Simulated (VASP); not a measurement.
# KScS2 (P4/nmm) in VASP: single point with r2SCAN+rVV10

Aim: the single point of KScS2 with r2SCAN+rVV10.

Program: VASP 6.6.1. These are calculated values, not measurements. Logs are shortened: lines on timing, memory, paths and dates and some standing lists are left out, and cuts for length are marked.

**1. The cell of the first run**

The structure is tetragonal, space group P4/nmm (No. 129). Conventional cell: a = 3.972 Å, b = 3.972 Å, c = 11.678 Å, α = 90.00°, β = 90.00°, γ = 90.00°. Within 3.8 Å of K (site symmetry 4mm) lie 6 S at 2.92 to 3.38 Å and 4 K at 3.78 Å. S (site symmetry 4mm) has 1 Sc at 2.31 Å and 4 K at 2.92 Å within 3.1 Å. S (site symmetry 4mm) has 5 Sc at 2.65 to 2.82 Å and 1 K at 3.38 Å within 3.5 Å. Within 3.1 Å of Sc (site symmetry 4mm) lie 6 S at 2.31 to 2.82 Å.

**2. Single point, r2SCAN+rVV10**

POSCAR reads:

```
KScS2
1.0
    3.9717597537      0.0000000000      0.0000000000
    0.0000000000      3.9717597537      0.0000000000
    0.0000000000      0.0000000000     11.6779032071
K S Sc
2 4 2
Direct
    0.5000000000      0.0000000000      0.8916029253
    0.0000000000      0.5000000000      0.1083970747
    0.5000000000      0.0000000000      0.1771516792
    0.0000000000      0.5000000000      0.3978830440
    0.5000000000      0.0000000000      0.6021169560
    0.0000000000      0.5000000000      0.8228483208
    0.5000000000      0.0000000000      0.3748871759
    0.0000000000      0.5000000000      0.6251128241
```

INCAR.step1 reads:

```
SYSTEM = KScS2
PREC = Accurate
ENCUT = 520
ISMEAR = -1
SIGMA = 0.03
LREAL = .FALSE.
LASPH = .TRUE.
NELM = 100
NBANDS = 42
GGA = PE
ALGO = Normal
EDIFF = 1E-4
LWAVE = .TRUE.
LCHARG = .FALSE.
```

INCAR.step2 reads:

```
SYSTEM = KScS2
PREC = Accurate
ENCUT = 520
EDIFF = 1E-6
ISMEAR = -1
SIGMA = 0.03
LREAL = .FALSE.
LASPH = .TRUE.
NELM = 100
ALGO = Normal
ISIF = 2
LWAVE = .FALSE.
LCHARG = .TRUE.
METAGGA = R2SCAN
LMIXTAU = .TRUE.
LUSE_VDW = .TRUE.
IVDW_NL = 2
BPARAM = 11.95
CPARAM = 0.0093
LELF = .TRUE.
LVHAR = .TRUE.
NBANDS = 42
ISTART = 1
```

KPOINTS reads:

```
regular mesh
0
G
  8 8 4
  0 0 0
```

Potentials or basis: VASP PAW PBE potentials, release 64 (K_sv, S, Sc_sv).

Started as:

```
$ cat potpaw_PBE.64/K_sv/POTCAR potpaw_PBE.64/S/POTCAR potpaw_PBE.64/Sc_sv/POTCAR > POTCAR
$ cp INCAR.step1 INCAR
$ mpirun -np 1 vasp_std > vasp.out
$ cp INCAR.step2 INCAR
$ mpirun -np 1 vasp_std > vasp.out
```

OUTCAR:

```text
SYSTEM = KScS2
   PREC = Accurate
   ENCUT = 520
   EDIFF = 1E-6
   ISMEAR = -1
   LREAL = .FALSE.
   LASPH = .TRUE.
   NELM = 100
   ISIF = 2
   METAGGA = R2SCAN
   IVDW_NL = 2
   BPARAM = 11.95
   ISTART = 1

 ion  position               nearest neighbor table
   1  0.500  0.000  0.892-   6 2.92   6 2.92   6 2.92   6 2.92   2 3.78   2 3.78   2 3.78   2 3.78

   2  0.000  0.500  0.108-   3 2.92   3 2.92   3 2.92   3 2.92   1 3.78   1 3.78   1 3.78   1 3.78

   3  0.500  0.000  0.177-   7 2.31   2 2.92   2 2.92   2 2.92   2 2.92
   4  0.000  0.500  0.398-   8 2.65   7 2.82   7 2.82   7 2.82   7 2.82
   5  0.500  0.000  0.602-   7 2.65   8 2.82   8 2.82   8 2.82   8 2.82
   6  0.000  0.500  0.823-   8 2.31   1 2.92   1 2.92   1 2.92   1 2.92
   7  0.500  0.000  0.375-   3 2.31   5 2.65   4 2.82   4 2.82   4 2.82   4 2.82
   8  0.000  0.500  0.625-   6 2.31   4 2.65   5 2.82   5 2.82   5 2.82   5 2.82

  LATTYP: Found a simple tetragonal cell.
 ALAT       =     3.9717597537
 C/A-ratio  =     2.9402340351

  Lattice vectors:

 A1 = (   3.9717597537,   0.0000000000,   0.0000000000)
 A2 = (   0.0000000000,   3.9717597537,   0.0000000000)
 A3 = (   0.0000000000,   0.0000000000,  11.6779032071)

Analysis of symmetry for initial positions (statically):
=====================================================================
 Subroutine PRICEL returns:
 Original cell was already a primitive cell.

 Routine SETGRP: Setting up the symmetry group for a
 simple tetragonal supercell.

 Subroutine GETGRP returns: Found 16 space group operations
 (whereof  8 operations were pure point group operations)
 out of a pool of 16 trial point group operations.

The static configuration has the point symmetry D_2d.
 The point group associated with its full space group is D_4h.

Analysis of symmetry for dynamics (positions and initial velocities):
=====================================================================
 Subroutine PRICEL returns:
 Original cell was already a primitive cell.

 Routine SETGRP: Setting up the symmetry group for a
 simple tetragonal supercell.

 Subroutine GETGRP returns: Found 16 space group operations
 (whereof  8 operations were pure point group operations)
 out of a pool of 16 trial point group operations.

The dynamic configuration has the point symmetry D_2d.
 The point group associated with its full space group is D_4h.

 Subroutine INISYM returns: Found 16 space group operations
 (whereof  8 operations are pure point group operations),
 and found     1 'primitive' translations

[... 115 lines left out ...]
   TEBEG  =    0.0;   TEEND  =   0.0 temperature during run
   PSTRESS=    0.0 pullay stress
   NELECT =      64.0000    total number of electrons
   NUPDOWN=      -1.0000    fix difference up-down
   EMIN   =  10.00;   EMAX   =-10.00  energy-range for DOS
   EFERMI =   0.00;   METHOD = LEGACY
   ISMEAR =    -1;   SIGMA  =   0.03  broadening in eV -4-tet -1-fermi 0-gaus
   EFERMI_NEDOS =   21; number of points for ismear=-14 and -15
   IALGO  =     38    algorithm
   IMIX   =      4    mixing-type and parameters
     AMIX     =   0.40;   BMIX     =  1.00
     AMIX_MAG =   1.60;   BMIX_MAG =  1.00
  volume/ion in A,a.u.               =      23.03       155.40
  Fermi-wavevector in a.u.,A,eV,Ry     =   1.150865  2.174820 18.020798  1.324491
  Thomas-Fermi vector in A             =   2.287527
   LORBIT       =      0    0 simple, 1 ext, 2 COOP (PROOUT), +10 PAW based schemes
   METAGGA = R2SCAN    functional components
   LHFCALC =     F    Hartree Fock is set to
   AEXX    =    0.0000 exact exchange contribution
   IVDW_NL    =     2    kernel type
   BPARAM     =11.9500
   IVDW    =     0    specifies the selected vdW correction
   LEPSILON=     F    determine dielectric tensor
   LRPA    =     F    only Hartree local field effects (RPA)
 non-spin polarized calculation
  energy-cutoff  :      520.00
  volume of cell :      184.22
 maximum number of plane-waves:      5020
 NGX is ok and might be reduce to    30

 number of electron      64.0000014 magnetization

 Free energy of the ion-electron system (eV)
  ---------------------------------------------------
  ext. energy  EPLUGINS =         0.00000000
  ---------------------------------------------------
  free energy    TOTEN  =       -79.25037806 eV

  energy without entropy =      -79.25037795  energy(sigma->0) =      -79.25037800

 E-fermi :   2.6151     XC(G=0):  -9.7468

 val. band max:        2.2327720121   @ k =   0.0000   0.0000   0.5000
 cond. band min:       2.9839046616   @ k =   0.0000   0.0000   0.0000
 fundamental gap:      0.7511326495
 Fermi energy:         2.6151081409

 k-point     1 :       0.0000    0.0000    0.0000
  band No.  band energies     occupation
      1     -49.2924      2.00000
      2     -49.2900      2.00000
      3     -27.5336      2.00000
      4     -27.4856      2.00000
      5     -26.9839      2.00000
      6     -26.9839      2.00000
[... 1069 lines left out ...]
     41       6.7616      0.00000
     42       6.7616      0.00000

 [... further k-points ...]

------------------------ aborting loop because EDIFF is reached ----------------------------------------

  FORCE on cell =-STRESS in cart. coord.  units (eV):
  Direction    XX          YY          ZZ          XY          YZ          ZX
  --------------------------------------------------------------------------------------
  -------------------------------------------------------------------------------------
  Total        0.1839219      0.1839219      0.4185521      0.0000000      0.0000000     -0.0000000
  in kB        1.5996063      1.5996063      3.6402335      0.0000000      0.0000000     -0.0000000
  external PRESSURE =       2.2798154 kB  Pullay stress =       0.0000000 kB

 VOLUME and BASIS-vectors are now :
 -----------------------------------------------------------------------------
  energy-cutoff  :      520.00
  volume of cell :      184.22
      direct lattice vectors                 reciprocal lattice vectors
     3.971759754  0.000000000  0.000000000     0.251777565  0.000000000  0.000000000
     0.000000000  3.971759754  0.000000000     0.000000000  0.251777565  0.000000000
     0.000000000  0.000000000 11.677903207     0.000000000  0.000000000  0.085631811

 POSITION                                       TOTAL-FORCE (eV/Angst)
 -----------------------------------------------------------------------------------
      1.98588      0.00000     10.41205         0.000000     -0.000000      0.010182
      0.00000      1.98588      1.26585         0.000000     -0.000000     -0.010182
      1.98588      0.00000      2.06876         0.000000     -0.000000     -0.060417
      0.00000      1.98588      4.64644         0.000000      0.000000     -0.013126
      1.98588      0.00000      7.03146        -0.000000     -0.000000      0.013126
      0.00000      1.98588      9.60914        -0.000000     -0.000000      0.060417
      1.98588      0.00000      4.37790        -0.000000      0.000000      0.041246
      0.00000      1.98588      7.30001         0.000000     -0.000000     -0.041246
 -----------------------------------------------------------------------------------
    total drift:                                0.000000      0.000000      0.000000

  FREE ENERGIE OF THE ION-ELECTRON SYSTEM (eV)
  ---------------------------------------------------
  free  energy   TOTEN  =       -79.2503780641 eV

  energy  without entropy=      -79.2503779458  energy(sigma->0) =      -79.25037800
```

OSZICAR.step1:

```text
N       E                     dE             d eps       ncg     rms          rms(c)
DAV:   1     0.878275658571E+03    0.87828E+03   -0.27713E+04  3780   0.145E+03
DAV:   2     0.778321582789E+02   -0.80044E+03   -0.77883E+03  4028   0.487E+02
DAV:   3    -0.423349944391E+02   -0.12017E+03   -0.11494E+03  6234   0.174E+02
DAV:   4    -0.501993952881E+02   -0.78644E+01   -0.78353E+01  6264   0.460E+01
DAV:   5    -0.505433798303E+02   -0.34398E+00   -0.34350E+00  6784   0.896E+00    0.154E+01
DAV:   6    -0.431998987015E+02    0.73435E+01   -0.18559E+01  5584   0.286E+01    0.876E+00
DAV:   7    -0.431315959964E+02    0.68303E-01   -0.28582E+00  5768   0.819E+00    0.620E+00
DAV:   8    -0.431019964667E+02    0.29600E-01   -0.47132E-01  5854   0.521E+00    0.321E+00
DAV:   9    -0.431321004808E+02   -0.30104E-01   -0.34510E-01  5768   0.552E+00    0.165E+00
DAV:  10    -0.430764029642E+02    0.55698E-01   -0.11868E-01  5870   0.412E+00    0.327E-01
DAV:  11    -0.430781334201E+02   -0.17305E-02   -0.10264E-02  5864   0.501E-01    0.323E-01
DAV:  12    -0.430799196483E+02   -0.17862E-02   -0.45213E-03  5846   0.519E-01    0.219E-01
DAV:  13    -0.430785586134E+02    0.13610E-02   -0.17444E-03  5722   0.405E-01    0.603E-02
DAV:  14    -0.430785078934E+02    0.50720E-04   -0.38321E-04  4412   0.112E-01
   1 F= -.43078508E+02 E0= -.43078506E+02  d E =-.423872E-05
```

It took 21 min on 1 thread of Intel Xeon 8259CL, shared host; peak memory 0.78 GiB.

What came out:

* Free energy: -79.2504 eV
* Pressure: 0.2 GPa
* Largest force: 0.060 eV/Å
* Band gap on the k mesh: 0.75 eV

Forces in eV/Å, atoms in the order of the input:
```
K    0.000  0.000  0.010
K    0.000  0.000 -0.010
S    0.000  0.000 -0.060
S    0.000  0.000 -0.013
S    0.000  0.000  0.013
S    0.000  0.000  0.060
Sc   0.000  0.000  0.041
Sc   0.000  0.000 -0.041
```

Levels at points of the mesh, in eV from the valence-band top:
| k point | band 29 | band 30 | band 31 | band 32 | band 33 | band 34 | band 35 | band 36 |
| --- | --- | --- | --- | --- | --- | --- | --- | --- |
| (0.00, 0.00, 0.00) | -0.20 | -0.20 | -0.03 | -0.03 | 0.75 | 1.42 | 2.12 | 2.42 |
| (0.50, 0.00, 0.00) | -1.11 | -1.11 | -0.43 | -0.43 | 3.00 | 3.00 | 3.12 | 3.12 |
| (0.50, 0.50, 0.00) | -1.16 | -1.16 | -0.92 | -0.92 | 2.50 | 2.50 | 3.22 | 3.22 |
| (0.00, 0.00, 0.50) | -0.23 | -0.23 | 0.00 | 0.00 | 0.75 | 1.42 | 2.12 | 2.42 |
| (0.50, 0.00, 0.50) | -0.94 | -0.94 | -0.43 | -0.43 | 2.96 | 2.96 | 3.13 | 3.13 |
| (0.50, 0.50, 0.50) | -1.26 | -1.26 | -0.89 | -0.89 | 2.57 | 2.57 | 3.22 | 3.22 |

Caveat: semilocal functionals underestimate gaps, and a narrow one can read as zero; the PAW data sets were made with another functional, which shifts forces and pressure a little. A k mesh can miss the band edges.
